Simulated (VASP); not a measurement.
# MnV (Pm-3m) in VASP: notebook

MnV is run at these levels: LDA; tasks: single point.

All numbers are computed with VASP 6.6.1; they aren't measurements. Logs are shortened: lines on timing, memory, paths and dates and some standing lists are left out, and cuts for length are marked.

## 1. The cell of the first run

Symmetry: Pm-3m, No. 221, cubic system. The conventional cell has a = 2.900 Å, b = 2.900 Å, c = 2.900 Å, α = 90.00°, β = 90.00°, γ = 90.00°. Mn (site symmetry m-3m) has 8 V at 2.51 Å and 6 Mn at 2.90 Å within 3.3 Å. V (site symmetry m-3m) has 8 Mn at 2.51 Å and 6 V at 2.90 Å within 3.3 Å.

## 2. Single point, LDA

The input, INCAR:

```
PREC = Accurate ; ENCUT = 520
EDIFF = 1E-6 ; ISMEAR = -1
SIGMA = 0.05 ; LREAL = False
LASPH = True ; NELM = 80
ALGO = Normal ; ISIF = 2
LWAVE = False ; LCHARG = True
LELF = True ; LVHAR = True
NBANDS = 20
```

The input, KPOINTS:

```
regular mesh
0
Gamma
  11 11 11
```

The input, POSCAR:

```
MnV
1.0
    2.9000000000      0.0000000000      0.0000000000
    0.0000000000      2.9000000000      0.0000000000
    0.0000000000      0.0000000000      2.9000000000
Mn V
1 1
Direct
    0.0000000000      0.0000000000      0.0000000000
    0.5000000000      0.5000000000      0.5000000000
```

Potentials or basis: VASP PAW LDA potentials, release 64 (Mn_pv, V_sv).

On the command line:

```console
cat potpaw_LDA.64/Mn_pv/POTCAR potpaw_LDA.64/V_sv/POTCAR > POTCAR
mpirun -np 1 vasp_std > vasp.out
```

OUTCAR:

```text
PREC = Accurate
   ENCUT = 520
   EDIFF = 1E-6
   ISMEAR = -1
   LREAL = False
   LASPH = True
   NELM = 80
   ISIF = 2

 ion  position               nearest neighbor table
   1  0.000  0.000  0.000-   2 2.51   2 2.51   2 2.51   2 2.51   2 2.51   2 2.51   2 2.51   2 2.51

   2  0.500  0.500  0.500-   1 2.51   1 2.51   1 2.51   1 2.51   1 2.51   1 2.51   1 2.51   1 2.51

  LATTYP: Found a simple cubic cell.
 ALAT       =     2.9000000000

  Lattice vectors:

 A1 = (   2.9000000000,   0.0000000000,   0.0000000000)
 A2 = (   0.0000000000,   2.9000000000,   0.0000000000)
 A3 = (   0.0000000000,   0.0000000000,   2.9000000000)

Analysis of symmetry for initial positions (statically):
=====================================================================
 Subroutine PRICEL returns:
 Original cell was already a primitive cell.

 Routine SETGRP: Setting up the symmetry group for a
 simple cubic supercell.

 Subroutine GETGRP returns: Found 48 space group operations
 (whereof 48 operations were pure point group operations)
 out of a pool of 48 trial point group operations.

The static configuration has the point symmetry O_h .

Analysis of symmetry for dynamics (positions and initial velocities):
=====================================================================
 Subroutine PRICEL returns:
 Original cell was already a primitive cell.

 Routine SETGRP: Setting up the symmetry group for a
 simple cubic supercell.

 Subroutine GETGRP returns: Found 48 space group operations
 (whereof 48 operations were pure point group operations)
 out of a pool of 48 trial point group operations.

The dynamic configuration has the point symmetry O_h .

 Subroutine INISYM returns: Found 48 space group operations
 (whereof 48 operations are pure point group operations),
 and found     1 'primitive' translations

----------------------------------------------------------------------------------------

                                     Primitive cell

  volume of cell :      24.3890

  direct lattice vectors                    reciprocal lattice vectors
     2.900000000  0.000000000  0.000000000     0.344827586  0.000000000  0.000000000
     0.000000000  2.900000000  0.000000000     0.000000000  0.344827586  0.000000000
     0.000000000  0.000000000  2.900000000     0.000000000  0.000000000  0.344827586

  length of vectors
     2.900000000  2.900000000  2.900000000     0.344827586  0.344827586  0.344827586

  position of ions in fractional coordinates (direct lattice)
     0.000000000  0.000000000  0.000000000
     0.500000000  0.500000000  0.500000000

  ion indices of the primitive-cell ions
   primitive index   ion index
                 1           1
                 2           2

----------------------------------------------------------------------------------------

 KPOINTS: regular mesh

Automatic generation of k-mesh.
 Grid dimensions read from file:
 generate k-points for:   11   11   11

 Generating k-lattice:

  Cartesian coordinates                     Fractional coordinates (reciprocal lattice)
     0.031347962  0.000000000  0.000000000     0.090909091  0.000000000  0.000000000
     0.000000000  0.031347962  0.000000000     0.000000000  0.090909091  0.000000000
     0.000000000  0.000000000  0.031347962     0.000000000  0.000000000  0.090909091

  Length of vectors
     0.031347962  0.031347962  0.031347962

  Shift w.r.t. Gamma in fractional coordinates (k-lattice)
     0.000000000  0.000000000  0.000000000

 Subroutine IBZKPT returns following result:
 ===========================================

 Found     56 irreducible k-points:

 Following reciprocal coordinates:
            Coordinates               Weight
  0.000000  0.000000  0.000000      1.000000
  0.090909  0.000000  0.000000      6.000000
  0.181818  0.000000  0.000000      6.000000
  0.272727  0.000000  0.000000      6.000000
  0.363636  0.000000  0.000000      6.000000
  0.454545  0.000000  0.000000      6.000000
[... 16 lines left out ...]
  0.181818  0.090909  0.090909     24.000000
  0.272727  0.090909  0.090909     24.000000
 [... further k-points ...]
   k-points           NKPTS =     56   k-points in BZ     NKDIM =     56   number of bands    NBANDS=     20
   number of dos      NEDOS =    301   number of ions     NIONS =      2
   total plane-waves  NPLWV =  13824
   dimension x,y,z NGX =    24 NGY =   24 NGZ =   24
   dimension x,y,z NGXF=    48 NGYF=   48 NGZF=   48
   ions per type =               1   1
   NGX,Y,Z   is equivalent  to a cutoff of  13.76, 13.76, 13.76 a.u.
   NGXF,Y,Z  is equivalent  to a cutoff of  27.52, 27.52, 27.52 a.u.
 SYSTEM =  unknown system
   PREC   = accura    normal or accurate (medium, high low for compatibility)
   ISTART =      0    job   : 0-new  1-cont  2-samecut
   ICHARG =      2    charge: 1-file 2-atom 10-const
   ISPIN  =      1    spin polarized calculation?
   LNONCOLLINEAR =      F non collinear calculations
   LSORBIT =      F    spin-orbit coupling
   LASPH  =      T    aspherical Exc in radial PAW
   ENCUT  =  520.0 eV  38.22 Ry    6.18 a.u.   5.39  5.39  5.39*2*pi/ulx,y,z
   NELM   =     80;   NELMIN=  2; NELMDL= -5     # of ELM steps
   EDIFF  = 0.1E-05   stopping-criterion for ELM
   LREAL  =      F    real-space projection
   EDIFFG = 0.1E-04   stopping-criterion for IOM
   NSW    =      0    number of steps for IOM
   IBRION =     -1    ionic relax: 0-MD 1-quasi-New 2-CG
   NFREE  =      0    steps in history (QN), initial steepest desc. (CG)
   ISIF   =      2    stress and relaxation
   ISYM   =      2    0-nonsym 1-usesym 2-fastsym
   POTIM  = 0.5000    time-step for ionic-motion
   TEBEG  =    0.0;   TEEND  =   0.0 temperature during run
   PSTRESS=    0.0 pullay stress
   NELECT =      26.0000    total number of electrons
   NUPDOWN=      -1.0000    fix difference up-down
   EMIN   =  10.00;   EMAX   =-10.00  energy-range for DOS
   EFERMI =   0.00;   METHOD = LEGACY
   ISMEAR =    -1;   SIGMA  =   0.05  broadening in eV -4-tet -1-fermi 0-gaus
   EFERMI_NEDOS =   21; number of points for ismear=-14 and -15
   IALGO  =     38    algorithm
   IMIX   =      4    mixing-type and parameters
     AMIX     =   0.40;   BMIX     =  1.00
     AMIX_MAG =   1.60;   BMIX_MAG =  1.00
  volume/ion in A,a.u.               =      12.19        82.29
  Fermi-wavevector in a.u.,A,eV,Ry     =   1.672379  3.160337 38.053459  2.796850
  Thomas-Fermi vector in A             =   2.757536
   LORBIT       =      0    0 simple, 1 ext, 2 COOP (PROOUT), +10 PAW based schemes
   GGA     = CA    functional components
   LHFCALC =     F    Hartree Fock is set to
   AEXX    =    0.0000 exact exchange contribution
   IVDW    =     0    specifies the selected vdW correction
   LEPSILON=     F    determine dielectric tensor
   LRPA    =     F    only Hartree local field effects (RPA)
 non-spin polarized calculation
  energy-cutoff  :      520.00
  volume of cell :       24.39
 maximum number of plane-waves:       691
 NGX is ok and might be reduce to    24
   NGX = 11   NGY = 11   NGZ = 11

 number of electron      25.9999997 magnetization

 Free energy of the ion-electron system (eV)
  ---------------------------------------------------
  ext. energy  EPLUGINS =         0.00000000
  ---------------------------------------------------
  free energy    TOTEN  =       -20.56220117 eV

  energy without entropy =      -20.55714735  energy(sigma->0) =      -20.55967426

 E-fermi :  10.0026     XC(G=0): -13.7140

 val. band max:        9.9622362979   @ k =   0.4545   0.3636   0.0000
 cond. band min:      10.0840074376   @ k =   0.3636   0.0909   0.0909
 fundamental gap:      0.1217711397
 Fermi energy:        10.0026300582

 k-point     1 :       0.0000    0.0000    0.0000
  band No.  band energies     occupation
      1     -53.5667      2.00000
      2     -37.4596      2.00000
      3     -37.4596      2.00000
      4     -37.4596      2.00000
      5     -27.6996      2.00000
      6     -27.6996      2.00000
[... 12 lines left out ...]
     19      20.1778      0.00000
     20      20.1778      0.00000

 k-point     2 :       0.0909    0.0000    0.0000
  band No.  band energies     occupation
      1     -53.5649      2.00000
      2     -37.4659      2.00000
      3     -37.4586      2.00000
      4     -37.4586      2.00000
      5     -27.7197      2.00000
      6     -27.6989      2.00000
[... 12 lines left out ...]
     19      19.3535      0.00000
     20      20.5805      0.00000

 k-point     3 :       0.1818    0.0000    0.0000
  band No.  band energies     occupation
      1     -53.5601      2.00000
      2     -37.4828      2.00000
      3     -37.4559      2.00000
      4     -37.4559      2.00000
      5     -27.7738      2.00000
      6     -27.6972      2.00000
[... 12 lines left out ...]
     19      17.6113      0.00000
     20      21.6532      0.00000

 k-point     4 :       0.2727    0.0000    0.0000
  band No.  band energies     occupation
      1     -53.5538      2.00000
      2     -37.5048      2.00000
      3     -37.4525      2.00000
      4     -37.4525      2.00000
      5     -27.8440      2.00000
      6     -27.6951      2.00000
[... 12 lines left out ...]
     19      15.7656      0.00000
     20      23.1595      0.00000

 k-point     5 :       0.3636    0.0000    0.0000
  band No.  band energies     occupation
      1     -53.5481      2.00000
      2     -37.5250      2.00000
      3     -37.4493      2.00000
      4     -37.4493      2.00000
      5     -27.9079      2.00000
      6     -27.6930      2.00000
[... 12 lines left out ...]
     19      14.2419      0.00000
     20      24.9243      0.00000
[... 353 lines left out ...]
      6     -27.8928      2.00000
[... 12 lines left out ...]
     19      12.8854      0.00000
     20      19.5072      0.00000

 k-point    22 :       0.0909    0.0909    0.0909
  band No.  band energies     occupation
      1     -53.5613      2.00000
      2     -37.4653      2.00000
      3     -37.4653      2.00000
      4     -37.4618      2.00000
      5     -27.7237      2.00000
      6     -27.7150      2.00000
[... 12 lines left out ...]
     19      19.8610      0.00000
     20      19.8610      0.00000

 k-point    23 :       0.1818    0.0909    0.0909
  band No.  band energies     occupation
      1     -53.5564      2.00000
      2     -37.4821      2.00000
      3     -37.4626      2.00000
      4     -37.4608      2.00000
      5     -27.7713      2.00000
      6     -27.7162      2.00000
[... 12 lines left out ...]
     19      18.1460      0.00000
     20      20.8297      0.00000

 k-point    24 :       0.2727    0.0909    0.0909
  band No.  band energies     occupation
      1     -53.5499      2.00000
      2     -37.5047      2.00000
      3     -37.4590      2.00000
      4     -37.4586      2.00000
      5     -27.8391      2.00000
      6     -27.7119      2.00000
[... 12 lines left out ...]
     19      16.2312      0.00000
     20      22.1218      0.00000

 [... further k-points ...]

------------------------ aborting loop because EDIFF is reached ----------------------------------------

  FORCE on cell =-STRESS in cart. coord.  units (eV):
  Direction    XX          YY          ZZ          XY          YZ          ZX
  --------------------------------------------------------------------------------------
  -------------------------------------------------------------------------------------
  Total       -3.2834875     -3.2834875     -3.2834875     -0.0000000     -0.0000000      0.0000000
  in kB     -215.7009013   -215.7009013   -215.7009013     -0.0000000     -0.0000000      0.0000000
  external PRESSURE =    -215.7009013 kB  Pullay stress =       0.0000000 kB

 VOLUME and BASIS-vectors are now :
 -----------------------------------------------------------------------------
  energy-cutoff  :      520.00
  volume of cell :       24.39
      direct lattice vectors                 reciprocal lattice vectors
     2.900000000  0.000000000  0.000000000     0.344827586  0.000000000  0.000000000
     0.000000000  2.900000000  0.000000000     0.000000000  0.344827586  0.000000000
     0.000000000  0.000000000  2.900000000     0.000000000  0.000000000  0.344827586

 POSITION                                       TOTAL-FORCE (eV/Angst)
 -----------------------------------------------------------------------------------
      0.00000      0.00000      0.00000         0.000000      0.000000      0.000000
      1.45000      1.45000      1.45000         0.000000      0.000000      0.000000
 -----------------------------------------------------------------------------------
    total drift:                                0.000000      0.000000     -0.000000

  FREE ENERGIE OF THE ION-ELECTRON SYSTEM (eV)
  ---------------------------------------------------
  free  energy   TOTEN  =       -20.5622011721 eV

  energy  without entropy=      -20.5571473503  energy(sigma->0) =      -20.55967426
```

Wall time 25 s (1 thread of Intel Xeon 8259CL, shared host); peak memory 0.15 GiB.

Results:

| Property | Result |
| --- | --- |
| Free energy | -20.5622 eV |
| Pressure | -21.6 GPa |
| Band gap on the k mesh | zero (bands 13 and 14 overlap by 0.95 eV) |

Caveat: the cell stands under tension; the run has no spin polarisation. Spin polarisation is off, so any magnetic state and its effect on volume and gap are missing.

## 3. Single point, LDA, collinear spin, zero start

The input, INCAR:

```
SYSTEM = MnV
ALGO     = Normal         ! electronic algorithm
EDIFF    = 1E-7           ! SCF threshold, eV
ENCUT    = 520            ! plane-wave cutoff, eV
ISIF     = 2              ! what is computed and relaxed
ISMEAR   = -1             ! smearing method
ISPIN    = 2              ! spin polarisation
LASPH    = .TRUE.         ! aspherical terms in the spheres
LCHARG   = .FALSE.        ! write CHGCAR
LMAXMIX  = 4              ! l up to which the mixer works
LORBIT   = 11             ! projections on sites
LREAL    = .FALSE.        ! projectors in reciprocal space
LWAVE    = .FALSE.        ! write WAVECAR
MAGMOM   = 0 0            ! initial moments
NBANDS   = 24             ! bands
NELM     = 150            ! most SCF steps
NUPDOWN  = 0.0            ! fixed moment
PREC     = Accurate       ! precision mode
SIGMA    = 0.05           ! smearing width, eV
```

The input, KPOINTS:

```
k-points
0
G
  11 11 11
  0 0 0
```

POSCAR is that of step 2.

Potentials or basis: VASP PAW LDA potentials, release 64 (Mn_pv, V_sv).

On the command line:

```console
cat potpaw_LDA.64/Mn_pv/POTCAR potpaw_LDA.64/V_sv/POTCAR > POTCAR
mpirun -np 1 vasp_std > vasp.out
```

OUTCAR:

```text
SYSTEM = MnV
   EDIFF = 1E-7
   ENCUT = 520
   ISIF = 2
   ISMEAR = -1
   ISPIN = 2
   LASPH = .TRUE.
   LORBIT = 11
   LREAL = .FALSE.
   NELM = 150
   NUPDOWN = 0.0
   PREC = Accurate

 ion  position               nearest neighbor table
   1  0.000  0.000  0.000-   2 2.51   2 2.51   2 2.51   2 2.51   2 2.51   2 2.51   2 2.51   2 2.51

   2  0.500  0.500  0.500-   1 2.51   1 2.51   1 2.51   1 2.51   1 2.51   1 2.51   1 2.51   1 2.51

  LATTYP: Found a simple cubic cell.
 ALAT       =     2.9000000000

  Lattice vectors:

 A1 = (   2.9000000000,   0.0000000000,   0.0000000000)
 A2 = (   0.0000000000,   2.9000000000,   0.0000000000)
 A3 = (   0.0000000000,   0.0000000000,   2.9000000000)

Analysis of symmetry for initial positions (statically):
=====================================================================
 Subroutine PRICEL returns:
 Original cell was already a primitive cell.

 Routine SETGRP: Setting up the symmetry group for a
 simple cubic supercell.

 Subroutine GETGRP returns: Found 48 space group operations
[... 848 lines left out ...]
      5     -27.6995      1.00000
      6     -27.6995      1.00000
[... 637 lines left out ...]
     23      28.8838      0.00000
     24      29.4002      0.00000

 [... further k-points ...]

------------------------ aborting loop because EDIFF is reached ----------------------------------------

  FORCE on cell =-STRESS in cart. coord.  units (eV):
  Direction    XX          YY          ZZ          XY          YZ          ZX
  --------------------------------------------------------------------------------------
  -------------------------------------------------------------------------------------
  Total       -3.2859301     -3.2859301     -3.2859301      0.0000000     -0.0000000      0.0000000
  in kB     -215.8613596   -215.8613596   -215.8613596      0.0000000     -0.0000000      0.0000000
  external PRESSURE =    -215.8613596 kB  Pullay stress =       0.0000000 kB

 VOLUME and BASIS-vectors are now :
 -----------------------------------------------------------------------------
  energy-cutoff  :      520.00
  volume of cell :       24.39
      direct lattice vectors                 reciprocal lattice vectors
     2.900000000  0.000000000  0.000000000     0.344827586  0.000000000  0.000000000
     0.000000000  2.900000000  0.000000000     0.000000000  0.344827586  0.000000000
     0.000000000  0.000000000  2.900000000     0.000000000  0.000000000  0.344827586

 POSITION                                       TOTAL-FORCE (eV/Angst)
 -----------------------------------------------------------------------------------
      0.00000      0.00000      0.00000         0.000000      0.000000      0.000000
      1.45000      1.45000      1.45000         0.000000      0.000000      0.000000
 -----------------------------------------------------------------------------------
    total drift:                                0.000000      0.000000     -0.000000

  FREE ENERGIE OF THE ION-ELECTRON SYSTEM (eV)
  ---------------------------------------------------
  free  energy   TOTEN  =       -20.5622011922 eV

  energy  without entropy=      -20.5571474665  energy(sigma->0) =      -20.55967433

 total charge

# of ion       s       p       d       tot
------------------------------------------
    1        0.406   6.346   5.183  11.935
    2        2.347   6.269   3.033  11.649
--------------------------------------------------
tot          2.752  12.615   8.216  23.584

 magnetization (x)

# of ion       s       p       d       tot
------------------------------------------
    1       -0.000  -0.000  -0.000  -0.000
    2        0.000   0.000   0.000   0.000
--------------------------------------------------
tot          0.000  -0.000   0.000   0.000
```

stdout:

```text
POSCAR found type information on POSCAR MnV
 POSCAR found :  2 types and       2 ions
 scaLAPACK will be used
 LDA part: xc-table for (Slater(with rela. corr.)+CA(PZ))
 , standard interpolation
 POSCAR, INCAR and KPOINTS ok, starting setup
 FFT: planning ... GRIDC
 FFT: planning ... GRID_SOFT
 FFT: planning ... GRID
 WAVECAR not read
 entering main loop
```

It took 66 s on 1 thread of Intel Xeon 8259CL, shared host; peak memory 0.17 GiB.

Results:

```
Free energy                                           : -20.5622 eV
Pressure                                              : -21.6 GPa
Net moment                                            : 0.00 μB per cell
Valence electrons inside the program's atomic spheres : Mn 11.94; V 11.65
```

Caveat: the cell stands under tension; the total moment is fixed, so each spin has its own Fermi level.

## 4. Single point, LDA, collinear spin, zero start

The input, INCAR:

```
SYSTEM = MnV
  PREC = Accurate
  ENCUT = 520
  EDIFF = 1E-6
  ISMEAR = -1
  SIGMA = 0.05
  LREAL = .FALSE.
  LASPH = .TRUE.
  NELM = 150
  ALGO = Normal
  ISIF = 2
  LWAVE = .FALSE.
  LCHARG = .TRUE.
  ISPIN = 2
  MAGMOM = 0 0
  LORBIT = 11
  NUPDOWN = 0.0
  LMAXMIX = 4
  GGA = CA
  LELF = .TRUE.
  LVHAR = .TRUE.
  NBANDS = 24
```

The input, KPOINTS:

```
Automatic mesh
0
G
  11 11 11
  0 0 0
```

POSCAR is that of step 3.

On the command line:

```console
cat potpaw_LDA.64/Mn_pv/POTCAR potpaw_LDA.64/V_sv/POTCAR > POTCAR
mpirun -np 1 vasp_std > vasp.out
```

It took 60 s on 1 thread of Intel Xeon 8259CL, shared host; peak memory 0.17 GiB.

Results (log left out):

| Item | Value |
| --- | --- |
| Free energy | -20.5622 eV |
| Pressure | -21.6 GPa |
| Net moment | 0.00 μB per cell |
| Valence electrons inside the program's atomic spheres | Mn 11.94; V 11.65 |

Caveat: the cell stands under tension; the total moment is fixed, so each spin has its own Fermi level.
